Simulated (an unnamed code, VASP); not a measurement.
# One calculation of Ta3Ga, two programs

```
Ta Ga
1.0
     4.10153    0.00000    0.00000
     0.00000    4.10153    0.00000
     0.00000    0.00000    4.10153
Ta Ga
3 1
Direct
  0.00000 0.50000 0.50000
  0.50000 0.00000 0.50000
  0.50000 0.50000 0.00000
  0.00000 0.00000 0.00000
```

Alike in both runs: task relaxation of cell and atoms; functional r2SCAN; k mesh 12 × 12 × 12; occupations gaussian, width 0.1 eV; no spin polarisation.

|  | VASP | unnamed code |
| --- | --- | --- |
| version | VASP 6.6.1 | unnamed code |
| potentials or method | VASP PAW PBE potentials, release 64 (Ta_pv, Ga_d) | scalar-relativistic, plane waves, PAW |
| plane-wave cutoff (eV) | 600 | 500 |
| valence electrons in the cell | 46 | 52 |

```tsv
	VASP	unnamed code	unnamed code less VASP
gap on the k mesh at the Fermi level, each at its own relaxed structure (eV)	none	none	-
relaxed volume (Å³/atom)	17.22	17.18	-0.040
relaxed length of the cell vector where the two differ most in proportion (Å)	4.099	4.096	-0.0031
```

VASP's potentials were made for PBE, not for r2SCAN. A gap of «none» marks a metal or a gap that the smearing closes. VASP's potentials hold 46 valence electrons a cell and the unnamed code's 52, so a difference there can come from the potentials and not from the codes.

Spin-orbit coupling is off throughout.

Cost of the runs:

- unnamed code: 89 s of wall time on 1 thread of an Arm Neoverse V1, started by `dft run input.yaml --threads 1 --pin off --max-ram 2560MiB --backend cpu --events-out ev --progress --plain --runs-dir out`.

Each time is that of a single run on a shared host, so it is rough. The unnamed code's time covers its whole relaxation, of 4 steps. The unnamed code was a development build. These times show the scale of the cost.
